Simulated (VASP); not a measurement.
La, 3 atoms in the cell. The structure is cubic, space group Im-3m (No. 229). Conventional cell: a = 6.263 Å, b = 6.263 Å, c = 6.263 Å, α = 90.00°, β = 90.00°, γ = 90.00°. Within 4.1 Å of La (site symmetry 4/mmm) lie 4 La at 3.13 Å. The cell was generated, and may not be a known phase.

* Program: VASP 6.6.1
* Task: single point
* Functional: PBE
* Potentials or basis: VASP PAW PBE potentials, release 64 (La)
* Cutoff: 520 eV
* k mesh: 10 × 10 × 10
* Occupations: gaussian, width 0.1 eV
* Spin: no spin polarisation
* Dipole correction: no
* Further INCAR settings: ALGO = Fast; EDIFF = 1e-06; NBANDS = 24

Potentials or basis: VASP PAW PBE potentials, release 64 (La).

Launch:

```console
$ cat potpaw_PBE.64/La/POTCAR > POTCAR
$ mpirun -np 1 vasp_std > vasp.out
```

Hardware: 1 thread of Intel(R) Xeon(R) 6975P-C (Granite Rapids), with other jobs on the host.

Task: Estimate the wall time of this run.

Result: It took 6.1 min on 1 thread of Intel(R) Xeon(R) 6975P-C (Granite Rapids), on a shared host, peak memory 0.34 GiB. Counts: scf iterations 60, k points 47.
